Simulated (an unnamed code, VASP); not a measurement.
**CrGaC6N6 in VASP and in the unnamed code**

```
CELL_PARAMETERS angstrom
0.00000 5.24078 5.24078
5.24078 0.00000 5.24078
5.24078 5.24078 0.00000
ATOMIC_POSITIONS crystal
Cr 0.00000 0.00000 0.00000
Ga 0.50000 0.50000 0.50000
C 0.80539 0.19461 0.19461
C 0.19461 0.80539 0.19461
C 0.19461 0.19461 0.80539
C 0.19461 0.80539 0.80539
C 0.80539 0.19461 0.80539
C 0.80539 0.80539 0.19461
N 0.69429 0.30571 0.30571
N 0.30571 0.69429 0.30571
N 0.30571 0.30571 0.69429
N 0.30571 0.69429 0.69429
N 0.69429 0.30571 0.69429
N 0.69429 0.69429 0.30571
```

Alike in both runs: functional PBE; k mesh 6 × 6 × 6; occupations gaussian, width 0.02 eV; collinear spin.

The unnamed code relaxed the structure, and its values are those at the end. VASP's run is a single point on that final structure, the one shown.

|  | VASP | unnamed code |
| --- | --- | --- |
| version | VASP 6.6.1 | unnamed code |
| potentials or method | VASP PAW PBE potentials, release 64 (Cr_pv, Ga_d, C, N) | scalar-relativistic, plane waves, PAW |
| plane-wave cutoff (eV) | 520 | 420 |
| valence electrons in the cell | 79 | 81 |

The unnamed code gave:

- gap on the k mesh at the Fermi level (eV): 1.80
- least direct gap on the mesh (eV): 1.81
- pressure (GPa): 0.0
- rms of the force components (eV/Å): 0.000
- net moment per atom (μB): 0.21
- size of the moment on the site where the two differ most (μB): 2.14

Problem. What did VASP give for the same quantities?

Solution. gap on the k mesh at the Fermi level (eV): 1.81; least direct gap on the mesh (eV): 1.82; pressure (GPa): 0.5; rms of the force components (eV/Å): 0.216; net moment per atom (μB): 0.21; size of the moment on the site where the two differ most (μB): 2.56.

Site moments also hang on the region over which each program counts them. VASP's potentials hold 79 valence electrons a cell and the unnamed code's 81, so a difference there can come from the potentials and not from the codes.

Noted on VASP's run: the standard files for N, O and F lose accuracy on very short bonds.

Cost of the runs:

|  | VASP | unnamed code |
| --- | --- | --- |
| wall time | not given | 64 s |
| run on | 1 core | 1 thread |
| processor | virtual AMD Turin | AMD EPYC 7R13 (Zen 3) |
| launch command | `mpirun -np 1 vasp_std > vasp.out` | `dft run input.yaml --threads 1 --pin off --max-ram 2560MiB --backend cpu --events-out ev --progress --plain --runs-dir out` |

Each run was timed once on a host shared with other jobs, which can slow it. The unnamed code's time covers its whole relaxation, of 2 steps. The unnamed code was a development build.
